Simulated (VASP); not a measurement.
Input of a VASP 6.6.1 run:

INCAR

```
SYSTEM = Fe
  PREC = Accurate
  ENCUT = 600
  EDIFF = 1E-6
  ISMEAR = -1
  SIGMA = 0.1
  LREAL = .FALSE.
  LASPH = .TRUE.
  NELM = 200
  ALGO = Normal
  ISIF = 2
  LWAVE = .FALSE.
  LCHARG = .TRUE.
  ISPIN = 2
  MAGMOM = 2.24
  LORBIT = 11
  LMAXMIX = 4
  GGA = PE
  LELF = .TRUE.
  LVHAR = .TRUE.
  NBANDS = 14
  GGA_COMPAT = .FALSE.
```

KPOINTS

```
regular mesh
0
G
  8 8 8
  0 0 0
```

The input POSCAR:

```
Fe
1.0
   -1.3845000000      1.3845000000      1.3845000000
    1.3845000000     -1.3845000000      1.3845000000
    1.3845000000      1.3845000000     -1.3845000000
Fe
1
Direct
    0.0000000000      0.0000000000      0.0000000000
```

Potentials or basis: VASP PAW PBE potentials, release 64 (Fe).

Launch:

```bash
$ cat potpaw_PBE.64/Fe/POTCAR > POTCAR
$ mpirun -np 1 vasp_std > vasp.out
```

Task: Predict the band gap on the k mesh.

Result: Zero (filled and empty bands overlap).

Task: Predict the net moment.

Result: 2.01 μB per cell.

Task: Estimate the pressure.

Result: 13.9 GPa.

Caveat: the k points lie up to 0.40 Å⁻¹ apart, too coarse for converged energies and pressures of a metal.

Run time: the PBE single point behind this needed 14 s of wall time on one MPI rank of Intel Xeon 8481C. The host was shared with other jobs.
